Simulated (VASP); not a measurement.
Here is a VASP 6.6.1 calculation.

File POSCAR:

```
K
1.0
    4.0949175155      0.0000000000      0.0000000000
    0.0000000000      4.0949175155      0.0000000000
    0.0000000000      0.0000000000      4.5259614645
K
1
Direct
    0.0000000000      0.0000000000      0.0000000000
```

INCAR.step1

```
SYSTEM = K
  PREC = Accurate
  ENCUT = 520
  ISMEAR = 0
  SIGMA = 0.15
  LREAL = .FALSE.
  LASPH = .TRUE.
  NELM = 60
  NBANDS = 10
  GGA = PE
  ALGO = Normal
  EDIFF = 1E-4
  LWAVE = .TRUE.
  LCHARG = .FALSE.
```

The input INCAR.step2:

```
SYSTEM = K
  PREC = Accurate
  ENCUT = 520
  EDIFF = 1E-6
  ISMEAR = 0
  SIGMA = 0.15
  LREAL = .FALSE.
  LASPH = .TRUE.
  NELM = 60
  ALGO = Normal
  ISIF = 2
  LWAVE = .FALSE.
  LCHARG = .FALSE.
  METAGGA = R2SCAN
  LMIXTAU = .TRUE.
  NBANDS = 10
  ISTART = 1
```

File KPOINTS:

```
regular mesh
0
G
  12 12 12
  0 0 0
```

Potentials or basis: VASP PAW PBE potentials, release 64 (K_sv).

Launch:

```sh
$ cat potpaw_PBE.64/K_sv/POTCAR > POTCAR
$ cp INCAR.step1 INCAR
$ mpirun -np 1 vasp_std > vasp.out
$ cp INCAR.step2 INCAR
$ mpirun -np 1 vasp_std > vasp.out
```

Q: What does it give for the band gap on the k mesh?

A: Zero (an odd number of electrons rules out a gap without spin polarisation).

Q: Predict the pressure.

A: 0.2 GPa.

Stress tensor (GPa, compression positive):
```
 0.53  0.00  0.00
 0.00  0.53  0.00
 0.00  0.00 -0.54
```

Caveat: the cell differs from its parent crystal (strain -0.050 along x and y, +0.050 along z); the PAW data sets were made with another functional, which shifts forces and pressure a little.

The r2SCAN single point behind this took 3.7 min of wall time on one MPI rank of Intel Xeon 6975P-C (Granite Rapids). The host was shared with other jobs, which can slow a run.
